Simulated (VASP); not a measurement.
# CuF3 (Pm-3m) in VASP: notebook

Runs on CuF3. Level: PBE. Tasks: single point.

Everything below comes from runs of VASP 6.6.1. Logs are shortened: lines on timing, memory, paths and dates and some standing lists are left out, and cuts for length are marked.

**1. The cell of the first run**

Symmetry: Pm-3m, No. 221, cubic system. The conventional cell has a = 3.723 Å, b = 3.723 Å, c = 3.723 Å, α = 90.00°, β = 90.00°, γ = 90.00°. Cu (site symmetry m-3m) has 6 F at 1.86 Å within 2.5 Å. Within 2.5 Å of F (site symmetry 4/mmm) lie 2 Cu at 1.86 Å.

**2. Single point, PBE, collinear spin, zero start**

The input, INCAR:

```
SYSTEM = CuF3
PREC = Accurate
ENCUT = 600
EDIFF = 1E-6
ISMEAR = -1
SIGMA = 0.1
LREAL = .False.
LASPH = .True.
NELM = 200
ALGO = Normal
ISIF = 2
LWAVE = .False.
LCHARG = .True.
ISPIN = 2
MAGMOM = 0 0 0 0
LORBIT = 11
LMAXMIX = 4
GGA = PE
LELF = .True.
LVHAR = .True.
NBANDS = 28
GGA_COMPAT = .False.
```

The input, KPOINTS:

```
regular mesh
0
Gamma
  8 8 8
  0 0 0
```

The input, POSCAR:

```
CuF3
1.0
    3.7229815100      0.0000000000      0.0000000000
    0.0000000000      3.7229815100      0.0000000000
    0.0000000000      0.0000000000      3.7229815100
Cu F
1 3
Direct
    0.0000000000      0.0000000000      0.0000000000
    0.5000000000      0.0000000000      0.0000000000
    0.0000000000      0.5000000000      0.0000000000
    0.0000000000      0.0000000000      0.5000000000
```

Potentials or basis: VASP PAW PBE potentials, release 64 (Cu, F).

Run with:

```sh
$ cat potpaw_PBE.64/Cu/POTCAR potpaw_PBE.64/F/POTCAR > POTCAR
$ mpirun -np 1 vasp_std > vasp.out
```

OUTCAR:

```text
SYSTEM = CuF3
   PREC = Accurate
   ENCUT = 600
   EDIFF = 1E-6
   ISMEAR = -1
   LREAL = .False.
   LASPH = .True.
   NELM = 200
   ISIF = 2
   ISPIN = 2
   LORBIT = 11
   GGA = PE

 ion  position               nearest neighbor table
   1  0.000  0.000  0.000-   2 1.86   3 1.86   4 1.86   4 1.86   3 1.86   2 1.86
   2  0.500  0.000  0.000-   1 1.86   1 1.86
   3  0.000  0.500  0.000-   1 1.86   1 1.86
   4  0.000  0.000  0.500-   1 1.86   1 1.86

  LATTYP: Found a simple cubic cell.
 ALAT       =     3.7229815100

  Lattice vectors:

 A1 = (   3.7229815100,   0.0000000000,   0.0000000000)
 A2 = (   0.0000000000,   3.7229815100,   0.0000000000)
 A3 = (   0.0000000000,   0.0000000000,   3.7229815100)

Analysis of symmetry for initial positions (statically):
=====================================================================
 Subroutine PRICEL returns:
 Original cell was already a primitive cell.

 Routine SETGRP: Setting up the symmetry group for a
 simple cubic supercell.

 Subroutine GETGRP returns: Found 48 space group operations
 (whereof 48 operations were pure point group operations)
 out of a pool of 48 trial point group operations.

The static configuration has the point symmetry O_h .

Analysis of symmetry for dynamics (positions and initial velocities):
=====================================================================
 Subroutine PRICEL returns:
 Original cell was already a primitive cell.

 Routine SETGRP: Setting up the symmetry group for a
 simple cubic supercell.

 Subroutine GETGRP returns: Found 48 space group operations
 (whereof 48 operations were pure point group operations)
 out of a pool of 48 trial point group operations.

The dynamic configuration has the point symmetry O_h .

Analysis of structural, dynamic, and magnetic symmetry:
=====================================================================
 Subroutine PRICEL returns:
 Original cell was already a primitive cell.

 Routine SETGRP: Setting up the symmetry group for a
 simple cubic supercell.

 Subroutine GETGRP returns: Found 48 space group operations
 (whereof 48 operations were pure point group operations)
 out of a pool of 48 trial point group operations.

The overall configuration has the point symmetry O_h .

 Subroutine INISYM returns: Found 48 space group operations
 (whereof 48 operations are pure point group operations),
 and found     1 'primitive' translations

----------------------------------------------------------------------------------------

                                     Primitive cell

  volume of cell :      51.6027

  direct lattice vectors                    reciprocal lattice vectors
     3.722981510  0.000000000  0.000000000     0.268601925  0.000000000  0.000000000
     0.000000000  3.722981510  0.000000000     0.000000000  0.268601925  0.000000000
     0.000000000  0.000000000  3.722981510     0.000000000  0.000000000  0.268601925

  length of vectors
     3.722981510  3.722981510  3.722981510     0.268601925  0.268601925  0.268601925

  position of ions in fractional coordinates (direct lattice)
     0.000000000  0.000000000  0.000000000
     0.500000000  0.000000000  0.000000000
     0.000000000  0.500000000  0.000000000
     0.000000000  0.000000000  0.500000000

  ion indices of the primitive-cell ions
   primitive index   ion index
                 1           1
                 2           2
                 3           3
                 4           4

----------------------------------------------------------------------------------------

 KPOINTS: regular mesh

Automatic generation of k-mesh.
 Grid dimensions read from file:
 generate k-points for:    8    8    8

 Generating k-lattice:

  Cartesian coordinates                     Fractional coordinates (reciprocal lattice)
     0.033575241  0.000000000  0.000000000     0.125000000  0.000000000  0.000000000
     0.000000000  0.033575241  0.000000000     0.000000000  0.125000000  0.000000000
     0.000000000  0.000000000  0.033575241     0.000000000  0.000000000  0.125000000

  Length of vectors
     0.033575241  0.033575241  0.033575241

  Shift w.r.t. Gamma in fractional coordinates (k-lattice)
     0.000000000  0.000000000  0.000000000

 Subroutine IBZKPT returns following result:
 ===========================================

 Found     35 irreducible k-points:

 Following reciprocal coordinates:
            Coordinates               Weight
  0.000000  0.000000  0.000000      1.000000
  0.125000  0.000000  0.000000      6.000000
  0.250000  0.000000  0.000000      6.000000
  0.375000  0.000000  0.000000      6.000000
  0.500000  0.000000  0.000000      3.000000
  0.125000  0.125000  0.000000     12.000000
[... 16 lines left out ...]
  0.375000  0.375000  0.125000     24.000000
  0.500000  0.375000  0.125000     24.000000
 [... further k-points ...]
   k-points           NKPTS =     35   k-points in BZ     NKDIM =     35   number of bands    NBANDS=     28
   number of dos      NEDOS =    301   number of ions     NIONS =      4
   total plane-waves  NPLWV =  27000
   dimension x,y,z NGX =    30 NGY =   30 NGZ =   30
   dimension x,y,z NGXF=    60 NGYF=   60 NGZF=   60
   ions per type =               1   3
   NGX,Y,Z   is equivalent  to a cutoff of  13.40, 13.40, 13.40 a.u.
   NGXF,Y,Z  is equivalent  to a cutoff of  26.79, 26.79, 26.79 a.u.
 SYSTEM =  CuF3
   PREC   = accura    normal or accurate (medium, high low for compatibility)
   ISTART =      0    job   : 0-new  1-cont  2-samecut
   ICHARG =      2    charge: 1-file 2-atom 10-const
   ISPIN  =      2    spin polarized calculation?
   LNONCOLLINEAR =      F non collinear calculations
   LSORBIT =      F    spin-orbit coupling
   LASPH  =      T    aspherical Exc in radial PAW
   ENCUT  =  600.0 eV  44.10 Ry    6.64 a.u.   7.44  7.44  7.44*2*pi/ulx,y,z
   NELM   =    200;   NELMIN=  2; NELMDL= -5     # of ELM steps
   EDIFF  = 0.1E-05   stopping-criterion for ELM
   LREAL  =      F    real-space projection
   EDIFFG = 0.1E-04   stopping-criterion for IOM
   NSW    =      0    number of steps for IOM
   IBRION =     -1    ionic relax: 0-MD 1-quasi-New 2-CG
   NFREE  =      0    steps in history (QN), initial steepest desc. (CG)
   ISIF   =      2    stress and relaxation
   ISYM   =      2    0-nonsym 1-usesym 2-fastsym
   POTIM  = 0.5000    time-step for ionic-motion
   TEBEG  =    0.0;   TEEND  =   0.0 temperature during run
   PSTRESS=    0.0 pullay stress
   NELECT =      32.0000    total number of electrons
   NUPDOWN=      -1.0000    fix difference up-down
   EMIN   =  10.00;   EMAX   =-10.00  energy-range for DOS
   EFERMI =   0.00;   METHOD = LEGACY
   ISMEAR =    -1;   SIGMA  =   0.10  broadening in eV -4-tet -1-fermi 0-gaus
   EFERMI_NEDOS =   21; number of points for ismear=-14 and -15
   IALGO  =     38    algorithm
   IMIX   =      4    mixing-type and parameters
     AMIX     =   0.40;   BMIX     =  1.00
     AMIX_MAG =   1.60;   BMIX_MAG =  1.00
  volume/ion in A,a.u.               =      12.90        87.06
  Fermi-wavevector in a.u.,A,eV,Ry     =   1.396049  2.638150 26.517107  1.948952
  Thomas-Fermi vector in A             =   2.519441
   LORBIT       =     11    0 simple, 1 ext, 2 COOP (PROOUT), +10 PAW based schemes
   GGA     = PE    functional components
   LHFCALC =     F    Hartree Fock is set to
   AEXX    =    0.0000 exact exchange contribution
   IVDW    =     0    specifies the selected vdW correction
   LEPSILON=     F    determine dielectric tensor
   LRPA    =     F    only Hartree local field effects (RPA)
 spin polarized calculation
  energy-cutoff  :      600.00
  volume of cell :       51.60
 maximum number of plane-waves:      1751
 NGX is ok and might be reduce to    30

 number of electron      32.0000016 magnetization      -0.0000004

 number of electron      32.0000016 magnetization       0.0000032

 Free energy of the ion-electron system (eV)
  ---------------------------------------------------
  ext. energy  EPLUGINS =         0.00000000
  ---------------------------------------------------
  free energy    TOTEN  =       -14.35011435 eV

  energy without entropy =      -14.31031878  energy(sigma->0) =      -14.33021657

 E-fermi :  -1.8016     XC(G=0):  -9.0855

 val. band max:       -1.9255901835   @ k =   0.5000   0.0000   0.0000
 cond. band min:      -1.7912947210   @ k =   0.3750   0.1250   0.0000
 fundamental gap:      0.1342954625
 Fermi energy:        -1.8016209892

 spin component 1

 k-point     1 :       0.0000    0.0000    0.0000
  band No.  band energies     occupation
      1     -23.8619      1.00000
      2     -22.8234      1.00000
      3     -22.8234      1.00000
      4      -6.4099      1.00000
      5      -6.4099      1.00000
      6      -6.4099      1.00000
[... 20 lines left out ...]
     27      18.7633      0.00000
     28      23.1977      0.00000

 k-point     2 :       0.1250    0.0000    0.0000
  band No.  band energies     occupation
      1     -23.8220      1.00000
      2     -22.8424      1.00000
      3     -22.8219      1.00000
      4      -6.7343      1.00000
      5      -6.3813      1.00000
      6      -6.3813      1.00000
[... 20 lines left out ...]
     27      18.8922      0.00000
     28      22.2880      0.00000

 k-point     3 :       0.2500    0.0000    0.0000
  band No.  band energies     occupation
      1     -23.7163      1.00000
      2     -22.8971      1.00000
      3     -22.8184      1.00000
      4      -7.3599      1.00000
      5      -6.3001      1.00000
      6      -6.3001      1.00000
[... 616 lines left out ...]
      3     -22.9258      1.00000
      4      -8.0976      1.00000
      5      -7.6542      1.00000
      6      -6.4433      1.00000
[... 20 lines left out ...]
     27      20.4315      0.00000
     28      21.2648      0.00000

 k-point    24 :       0.5000    0.3750    0.1250
  band No.  band energies     occupation
      1     -23.2248      1.00000
      2     -22.9986      1.00000
      3     -22.9402      1.00000
      4      -8.2525      1.00000
      5      -7.7091      1.00000
      6      -6.4061      1.00000
[... 20 lines left out ...]
     27      20.3893      0.00000
     28      21.8566      0.00000

 [... further k-points ...]

 spin component 2

 k-point     1 :       0.0000    0.0000    0.0000
  band No.  band energies     occupation
      1     -23.8619      1.00000
      2     -22.8234      1.00000
      3     -22.8234      1.00000
      4      -6.4099      1.00000
      5      -6.4099      1.00000
      6      -6.4099      1.00000
[... 20 lines left out ...]
     27      18.7633      0.00000
     28      23.1977      0.00000

 k-point     2 :       0.1250    0.0000    0.0000
  band No.  band energies     occupation
      1     -23.8220      1.00000
      2     -22.8424      1.00000
      3     -22.8219      1.00000
      4      -6.7343      1.00000
      5      -6.3813      1.00000
      6      -6.3813      1.00000
[... 20 lines left out ...]
     27      18.8922      0.00000
     28      22.2880      0.00000

 k-point     3 :       0.2500    0.0000    0.0000
  band No.  band energies     occupation
      1     -23.7163      1.00000
      2     -22.8971      1.00000
      3     -22.8184      1.00000
      4      -7.3599      1.00000
      5      -6.3001      1.00000
      6      -6.3001      1.00000
[... 616 lines left out ...]
      3     -22.9258      1.00000
      4      -8.0976      1.00000
      5      -7.6542      1.00000
      6      -6.4433      1.00000
[... 20 lines left out ...]
     27      20.4315      0.00000
     28      21.2648      0.00000

 k-point    24 :       0.5000    0.3750    0.1250
  band No.  band energies     occupation
      1     -23.2248      1.00000
      2     -22.9986      1.00000
      3     -22.9402      1.00000
      4      -8.2525      1.00000
      5      -7.7091      1.00000
      6      -6.4061      1.00000
[... 20 lines left out ...]
     27      20.3893      0.00000
     28      21.8566      0.00000

 [... further k-points ...]
[... 5 lines left out ...]
  --------------------------------------------------------------------------------------
  -------------------------------------------------------------------------------------
  Total        2.0059776      2.0059776      2.0059776      0.0000000      0.0000000      0.0000000
  in kB       62.2822102     62.2822102     62.2822102      0.0000000      0.0000000      0.0000000
  external PRESSURE =      62.2822102 kB  Pullay stress =       0.0000000 kB

 VOLUME and BASIS-vectors are now :
 -----------------------------------------------------------------------------
  energy-cutoff  :      600.00
  volume of cell :       51.60
      direct lattice vectors                 reciprocal lattice vectors
     3.722981510  0.000000000  0.000000000     0.268601925  0.000000000  0.000000000
     0.000000000  3.722981510  0.000000000     0.000000000  0.268601925  0.000000000
     0.000000000  0.000000000  3.722981510     0.000000000  0.000000000  0.268601925

 POSITION                                       TOTAL-FORCE (eV/Angst)
 -----------------------------------------------------------------------------------
      0.00000      0.00000      0.00000         0.000000      0.000000      0.000000
      1.86149      0.00000      0.00000         0.000000      0.000000      0.000000
      0.00000      1.86149      0.00000         0.000000      0.000000      0.000000
      0.00000      0.00000      1.86149         0.000000      0.000000      0.000000
 -----------------------------------------------------------------------------------
    total drift:                                0.000000      0.000000      0.000000

  FREE ENERGIE OF THE ION-ELECTRON SYSTEM (eV)
  ---------------------------------------------------
  free  energy   TOTEN  =       -14.3501143488 eV

  energy  without entropy=      -14.3103187829  energy(sigma->0) =      -14.33021657

 total charge

# of ion       s       p       d       tot
------------------------------------------
    1        0.356   0.500   8.914   9.769
    2        1.738   4.323   0.000   6.061
    3        1.738   4.323   0.000   6.061
    4        1.738   4.323   0.000   6.061
--------------------------------------------------
tot          5.570  13.468   8.914  27.952

 magnetization (x)

# of ion       s       p       d       tot
------------------------------------------
    1        0.000   0.000  -0.000  -0.000
    2        0.000   0.000   0.000   0.000
    3        0.000   0.000   0.000   0.000
    4        0.000   0.000   0.000   0.000
--------------------------------------------------
tot          0.000   0.000  -0.000   0.000
```

Run time: 2.7 min. Hardware: 1 thread of Intel Xeon 8481C, shared host; peak memory 0.24 GiB.

What came out:

| Quantity | Value |
| --- | --- |
| Free energy | -14.3501 eV |
| Pressure | 6.2 GPa |
| Band gap on the k mesh | zero (filled and empty bands overlap) |
| Net moment | 0.00 μB per cell |
| Valence electrons inside the program's atomic spheres | Cu 9.77; F 6.06 |

Caveat: the cell stands under pressure. With open d or f shells a metallic result of PBE can be an artefact of self-interaction; +U or a hybrid may open a gap.

[end of part 1 of 2]

The gap in the log of VASP goes by the Fermi energy; the results here count the filled bands.